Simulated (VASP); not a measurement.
# Ga4BiO5 (a cell with a defect) in VASP: single point with PBEsol

Aim: the single point of Ga4BiO5 (a cell with a defect) with PBEsol.

All numbers are computed with VASP 6.6.1; they aren't measurements. Logs are shortened: lines on timing, memory, paths and dates and some standing lists are left out, and cuts for length are marked.

### 1 The cell of the first run

The cell holds a defect, 20 atoms: a = 12.277 Å, b = 3.047 Å, c = 5.810 Å, α = 90.00°, β = 103.72°, γ = 90.00°.

### 2 Single point, PBEsol

INCAR

```
ALGO = Normal
EDIFF = 1E-6
ENCUT = 520
GGA = PS
GGA_COMPAT = F
ISIF = 2
ISMEAR = -1
LASPH = T
LCHARG = F
LREAL = F
LWAVE = F
NBANDS = 113
NELECT = 190.0
NELM = 120
PREC = Accurate
SIGMA = 0.05
```

KPOINTS

```
Automatic mesh
0
Gamma
  2 2 2
  0.5 0.5 0.5
```

POSCAR

```
Ga4BiO5
1.0
   12.2774750000      0.0000000000      0.0008750000
    0.0000000000      3.0472560000      0.0000000000
   -1.3785900000      0.0000000000      5.6445730000
Ga Bi O
8 2 10
Direct
    0.3982660000      0.5136460000      0.1916220000
    0.1587180000      0.5043320000      0.3188550000
    0.0850720000      0.0225980000      0.8101720000
    0.9116600000      0.9725430000      0.1970670000
    0.6529750000      0.9958670000      0.3351300000
    0.3373090000      0.9820640000      0.6847450000
    0.5813280000      0.4661240000      0.7753450000
    0.8302010000      0.5028490000      0.6701950000
    0.3340380000      0.5261950000      0.8832160000
    0.3265950000      0.5460430000      0.4290540000
    0.9956820000      0.5258470000      0.7554690000
    0.1710900000      0.0348770000      0.1213880000
    0.8408750000      0.0152340000      0.8919770000
    0.1643150000      0.9894430000      0.5500260000
    0.8373560000      0.9765500000      0.4498980000
    0.4875340000      0.9514660000      0.2513910000
    0.5099790000      0.9545690000      0.7528280000
    0.6656590000      0.5038440000      0.1138420000
    0.6694990000      0.5008110000      0.5579130000
    0.0021370000      0.5087900000      0.2645770000
```

Potentials or basis: VASP PAW PBE potentials, release 64 (Ga_d, Bi_d, O).

On the command line:

```console
> cat potpaw_PBE.64/Ga_d/POTCAR potpaw_PBE.64/Bi_d/POTCAR potpaw_PBE.64/O/POTCAR > POTCAR
> mpirun -np 1 vasp_std > vasp.out
```

OUTCAR:

```text
EDIFF = 1E-6
   ENCUT = 520
   GGA = PS
   ISIF = 2
   ISMEAR = -1
   LASPH = T
   LREAL = F
   NELECT = 190.0
   NELM = 120
   PREC = Accurate

 ion  position               nearest neighbor table
   1  0.398  0.514  0.192-  16 1.71   9 1.78  10 1.81  16 2.02
   2  0.159  0.504  0.319-  12 1.86  20 1.87  14 1.99  12 2.01  10 2.01  14 2.06
   3  0.085  0.023  0.810-  11 1.85  12 1.87  11 1.87  14 1.98   9 3.35   9 3.36
   4  0.912  0.973  0.197-  20 1.78  13 1.78  15 1.90  20 1.96
   5  0.653  0.996  0.335-  19 1.97  16 1.98  19 1.99  18 2.01  18 2.04  15 2.20
   6  0.337  0.982  0.685-   9 1.81  10 1.97   9 2.03  17 2.06  14 2.08  10 2.26
   7  0.581  0.466  0.775-  17 1.72  17 1.78  19 1.85  18 2.00   9 3.25  10 3.30
   8  0.830  0.503  0.670-  19 1.93  15 1.95  13 1.95  11 1.98  13 2.01  15 2.07
   9  0.334  0.526  0.883-   1 1.78   6 1.81   6 2.03  10 2.62  17 2.78  16 2.81  14 2.86  10 3.20
                             7 3.25   3 3.35   3 3.36
  10  0.327  0.546  0.429-   1 1.81   6 1.97   2 2.01   6 2.26   9 2.62  14 2.64  12 2.73  16 2.73
                            12 2.77  14 2.83  17 2.85   9 3.20   7 3.30
  11  0.996  0.526  0.755-   3 1.85   3 1.87   8 1.98
  12  0.171  0.035  0.121-   2 1.86   3 1.87   2 2.01  10 2.73  10 2.77
  13  0.841  0.015  0.892-   4 1.78   8 1.95   8 2.01
  14  0.164  0.989  0.550-   3 1.98   2 1.99   2 2.06   6 2.08  10 2.64  10 2.83   9 2.86
  15  0.837  0.977  0.450-   4 1.90   8 1.95   8 2.07   5 2.20
  16  0.488  0.951  0.251-   1 1.71   5 1.98   1 2.02  10 2.73   9 2.81
  17  0.510  0.955  0.753-   7 1.72   7 1.78   6 2.06   9 2.78  10 2.85
  18  0.666  0.504  0.114-   7 2.00   5 2.01   5 2.04
  19  0.669  0.501  0.558-   7 1.85   8 1.93   5 1.97   5 1.99
  20  0.002  0.509  0.265-   4 1.78   2 1.87   4 1.96

  LATTYP: Found a simple monoclinic cell.
 ALAT       =     5.8104831762
 B/A-ratio  =     0.5244410676
 C/A-ratio  =     2.1124288427
 COS(beta)  =    -0.2361361984

  Lattice vectors:

 A1 = (  -1.3785900000,   0.0000000000,   5.6445730000)
 A2 = (   0.0000000000,   3.0472560000,   0.0000000000)
 A3 = ( -10.8988850000,   0.0000000000,  -5.6454480000)

Analysis of symmetry for initial positions (statically):
=====================================================================
 Subroutine PRICEL returns:
 Original cell was already a primitive cell.

 Routine SETGRP: Setting up the symmetry group for a
 simple monoclinic supercell.

 Subroutine GETGRP returns: Found  1 space group operations
 (whereof  1 operations were pure point group operations)
 out of a pool of  4 trial point group operations.

The static configuration has the point symmetry C_1 .

Analysis of symmetry for dynamics (positions and initial velocities):
=====================================================================
 Subroutine PRICEL returns:
 Original cell was already a primitive cell.

 Routine SETGRP: Setting up the symmetry group for a
 simple monoclinic supercell.

 Subroutine GETGRP returns: Found  1 space group operations
 (whereof  1 operations were pure point group operations)
 out of a pool of  4 trial point group operations.

The dynamic configuration has the point symmetry C_1 .

 Subroutine INISYM returns: Found  1 space group operations
 (whereof  1 operations are pure point group operations),
 and found     1 'primitive' translations

----------------------------------------------------------------------------------------

                                     Primitive cell

  volume of cell :     211.1819

  direct lattice vectors                    reciprocal lattice vectors
    12.277475000  0.000000000  0.000875000     0.081448555  0.000000000  0.019892410
     0.000000000  3.047256000  0.000000000     0.000000000  0.328164093  0.000000000
    -1.378590000  0.000000000  5.644573000    -0.000012626  0.000000000  0.177158236

  length of vectors
    12.277475031  3.047256000  5.810483176     0.083842561  0.328164093  0.177158236

  position of ions in fractional coordinates (direct lattice)
     0.398266000  0.513646000  0.191622000
     0.158718000  0.504332000  0.318855000
     0.085072000  0.022598000  0.810172000
     0.911660000  0.972543000  0.197067000
     0.652975000  0.995867000  0.335130000
     0.337309000  0.982064000  0.684745000
[... 12 lines left out ...]
     0.669499000  0.500811000  0.557913000
     0.002137000  0.508790000  0.264577000

  ion indices of the primitive-cell ions
   primitive index   ion index
                 1           1
                 2           2
                 3           3
                 4           4
                 5           5
                 6           6
[... 12 lines left out ...]
                19          19
                20          20

----------------------------------------------------------------------------------------

 KPOINTS: Automatic mesh

Automatic generation of k-mesh.
 Grid dimensions read from file:
 generate k-points for:    2    2    2

 Generating k-lattice:

  Cartesian coordinates                     Fractional coordinates (reciprocal lattice)
     0.040724277  0.000000000  0.009946205     0.500000000  0.000000000  0.000000000
     0.000000000  0.164082046  0.000000000     0.000000000  0.500000000  0.000000000
    -0.000006313  0.000000000  0.088579118    -0.000000000  0.000000000  0.500000000

  Length of vectors
     0.041921281  0.164082046  0.088579118

  Shift w.r.t. Gamma in fractional coordinates (k-lattice)
     0.500000000  0.500000000  0.500000000

 Subroutine IBZKPT returns following result:
 ===========================================

 Found      4 irreducible k-points:

 Following reciprocal coordinates:
            Coordinates               Weight
  0.250000  0.250000  0.250000      2.000000
 -0.250000  0.250000 -0.250000      2.000000
 -0.250000  0.250000  0.250000      2.000000
  0.250000  0.250000 -0.250000      2.000000
   k-points           NKPTS =      4   k-points in BZ     NKDIM =      4   number of bands    NBANDS=    113
   number of dos      NEDOS =    301   number of ions     NIONS =     20
   total plane-waves  NPLWV = 110592
   dimension x,y,z NGX =    96 NGY =   24 NGZ =   48
   dimension x,y,z NGXF=   192 NGYF=   48 NGZF=   96
   ions per type =               8   2  10
   NGX,Y,Z   is equivalent  to a cutoff of  13.00, 13.09, 13.73 a.u.
   NGXF,Y,Z  is equivalent  to a cutoff of  26.00, 26.19, 27.47 a.u.
 SYSTEM =  unknown system
   PREC   = accura    normal or accurate (medium, high low for compatibility)
   ISTART =      0    job   : 0-new  1-cont  2-samecut
   ICHARG =      2    charge: 1-file 2-atom 10-const
   ISPIN  =      1    spin polarized calculation?
   LNONCOLLINEAR =      F non collinear calculations
   LSORBIT =      F    spin-orbit coupling
   LASPH  =      T    aspherical Exc in radial PAW
   ENCUT  =  520.0 eV  38.22 Ry    6.18 a.u.  22.83  5.67 10.80*2*pi/ulx,y,z
   NELM   =    120;   NELMIN=  2; NELMDL= -5     # of ELM steps
   EDIFF  = 0.1E-05   stopping-criterion for ELM
   LREAL  =      F    real-space projection
   EDIFFG = 0.1E-04   stopping-criterion for IOM
   NSW    =      0    number of steps for IOM
   IBRION =     -1    ionic relax: 0-MD 1-quasi-New 2-CG
   NFREE  =      0    steps in history (QN), initial steepest desc. (CG)
   ISIF   =      2    stress and relaxation
   ISYM   =      2    0-nonsym 1-usesym 2-fastsym
   POTIM  = 0.5000    time-step for ionic-motion
   TEBEG  =    0.0;   TEEND  =   0.0 temperature during run
   PSTRESS=    0.0 pullay stress
   NELECT =     190.0000    total number of electrons
   NUPDOWN=      -1.0000    fix difference up-down
   EMIN   =  10.00;   EMAX   =-10.00  energy-range for DOS
   EFERMI =   0.00;   METHOD = LEGACY
   ISMEAR =    -1;   SIGMA  =   0.05  broadening in eV -4-tet -1-fermi 0-gaus
   EFERMI_NEDOS =   21; number of points for ismear=-14 and -15
   IALGO  =     38    algorithm
   IMIX   =      4    mixing-type and parameters
     AMIX     =   0.40;   BMIX     =  1.00
     AMIX_MAG =   1.60;   BMIX_MAG =  1.00
  volume/ion in A,a.u.               =      10.56        71.26
  Fermi-wavevector in a.u.,A,eV,Ry     =   1.580425  2.986570 33.983847  2.497742
  Thomas-Fermi vector in A             =   2.680654
   LORBIT       =      0    0 simple, 1 ext, 2 COOP (PROOUT), +10 PAW based schemes
   GGA     = PS    functional components
   LHFCALC =     F    Hartree Fock is set to
   AEXX    =    0.0000 exact exchange contribution
   IVDW    =     0    specifies the selected vdW correction
   LEPSILON=     F    determine dielectric tensor
   LRPA    =     F    only Hartree local field effects (RPA)
 non-spin polarized calculation
  energy-cutoff  :      520.00
  volume of cell :      211.18
 maximum number of plane-waves:      5695
 NGX is ok and might be reduce to    96
   NGX = 45   NGY = 11   NGZ = 21

 number of electron     190.0000026 magnetization

 Free energy of the ion-electron system (eV)
  ---------------------------------------------------
  ext. energy  EPLUGINS =         0.00000000
  ---------------------------------------------------
  free energy    TOTEN  =       -99.39001447 eV

  energy without entropy =      -99.29101243  energy(sigma->0) =      -99.34051345

 E-fermi :   6.6666     XC(G=0): -12.3338

 val. band max:        6.6139674002   @ k =  -0.2500   0.2500  -0.2500
 cond. band min:       6.7335886698   @ k =   0.2500   0.2500   0.2500
 fundamental gap:      0.1196212696
 Fermi energy:         6.6665840003

 k-point     1 :       0.2500    0.2500    0.2500
  band No.  band energies     occupation
      1     -20.2635      2.00000
      2     -19.6480      2.00000
      3     -19.2690      2.00000
      4     -18.9058      2.00000
      5     -18.6766      2.00000
      6     -18.2704      2.00000
[... 99 lines left out ...]
    106      14.5015      0.00000
    107      14.9611      0.00000

 k-point     2 :      -0.2500    0.2500   -0.2500
  band No.  band energies     occupation
      1     -20.2658      2.00000
      2     -19.6335      2.00000
      3     -19.2776      2.00000
      4     -18.9297      2.00000
      5     -18.6296      2.00000
      6     -18.3065      2.00000
[... 99 lines left out ...]
    106      14.4329      0.00000
    107      14.8525      0.00000

 k-point     3 :      -0.2500    0.2500    0.2500
  band No.  band energies     occupation
      1     -20.2635      2.00000
      2     -19.6480      2.00000
      3     -19.2690      2.00000
      4     -18.9057      2.00000
      5     -18.6765      2.00000
      6     -18.2704      2.00000
[... 99 lines left out ...]
    106      14.4604      0.00000
    107      14.8665      0.00000

 k-point     4 :       0.2500    0.2500   -0.2500
  band No.  band energies     occupation
      1     -20.2658      2.00000
      2     -19.6335      2.00000
      3     -19.2776      2.00000
      4     -18.9296      2.00000
      5     -18.6296      2.00000
      6     -18.3064      2.00000
[... 99 lines left out ...]
    106      14.4601      0.00000
    107      14.8605      0.00000
 [bands above 107 left out]

------------------------ aborting loop because EDIFF is reached ----------------------------------------

  FORCE on cell =-STRESS in cart. coord.  units (eV):
  Direction    XX          YY          ZZ          XY          YZ          ZX
  --------------------------------------------------------------------------------------
  -------------------------------------------------------------------------------------
  Total       35.2033149     68.2230543    130.9441271      0.6500740     -2.0631395    -18.1821938
  in kB      267.0776153    517.5890597    993.4361387      4.9319276    -15.6524571   -137.9431735
  external PRESSURE =     592.7009379 kB  Pullay stress =       0.0000000 kB

 VOLUME and BASIS-vectors are now :
 -----------------------------------------------------------------------------
  energy-cutoff  :      520.00
  volume of cell :      211.18
      direct lattice vectors                 reciprocal lattice vectors
    12.277475000  0.000000000  0.000875000     0.081448555  0.000000000  0.019892410
     0.000000000  3.047256000  0.000000000     0.000000000  0.328164093  0.000000000
    -1.378590000  0.000000000  5.644573000    -0.000012626  0.000000000  0.177158236

 POSITION                                       TOTAL-FORCE (eV/Angst)
 -----------------------------------------------------------------------------------
      4.62553      1.56521      1.08197        29.560236     -5.745919     11.139166
      1.50909      1.53683      1.79994       -18.366141     -0.482915     -4.878943
     -0.07243      0.06886      4.57315        -2.367680      0.124386     -1.744481
     10.92121      2.96359      1.11316        -0.544310      1.436404      1.484651
      7.55488      3.03466      1.89224         2.086621      0.176842     -1.577374
      3.19732      2.99260      3.86539         5.250283     20.693453    -11.556440
[... 12 lines left out ...]
      7.45062      1.52610      3.14977        -0.781139     -0.382469     -0.105449
     -0.33851      1.55041      1.49343         0.460898     -1.546158     -0.181089
 -----------------------------------------------------------------------------------
    total drift:                               -0.002770     -0.000781     -0.001244

  FREE ENERGIE OF THE ION-ELECTRON SYSTEM (eV)
  ---------------------------------------------------
  free  energy   TOTEN  =       -99.3900144650 eV

  energy  without entropy=      -99.2910124301  energy(sigma->0) =      -99.34051345
```

It took 6.8 min on 1 thread of AMD EPYC 7R43 (Zen 3), shared host; peak memory 0.32 GiB.

Results:

* Free energy: -99.3900 eV
* Largest force: 32.108 eV/Å

Forces on the atoms (eV/Å):
```
Ga   29.560  -5.746  11.139
Ga  -18.366  -0.483  -4.879
Ga   -2.368   0.124  -1.744
Ga   -0.544   1.436   1.485
Ga    2.087   0.177  -1.577
Ga    5.250  20.693 -11.556
Ga    4.448  -1.110   2.836
Ga    1.180  -0.184   0.597
Bi  -15.504 -12.526  -3.456
Bi   -3.205  -4.740   9.177
O     1.713  -0.199   0.588
O     0.976  -0.846  -1.450
O    -0.863  -0.152  -1.123
O    -1.814   0.649   1.308
O    -0.912   0.578  -0.705
O     1.429   3.409   0.373
O    -1.991   1.305  -0.366
O    -0.756  -0.458  -0.361
O    -0.781  -0.382  -0.105
O     0.461  -1.546  -0.181
```

Levels at points of the mesh, in eV from the Fermi level:
```tsv
k point	band 93	band 94	band 95	band 96	band 97	band 98
(0.25, 0.25, 0.25)	-0.35	-0.27	-0.10	0.07	0.42	2.19
```

Caveat: the k points lie up to 1.03 Å⁻¹ apart, too coarse for converged energies, forces and pressures; the cell carries a net charge on a neutralising background, which shifts energy and pressure; the cell is charged against a uniform background, so pressure and absolute levels hang on convention; atoms lie so close that the PAW spheres overlap strongly, which falsifies energies and pressures; the PAW data sets were made with another functional, which shifts forces and pressure a little; spin-orbit coupling is left out, which moves the levels of the heavy elements.
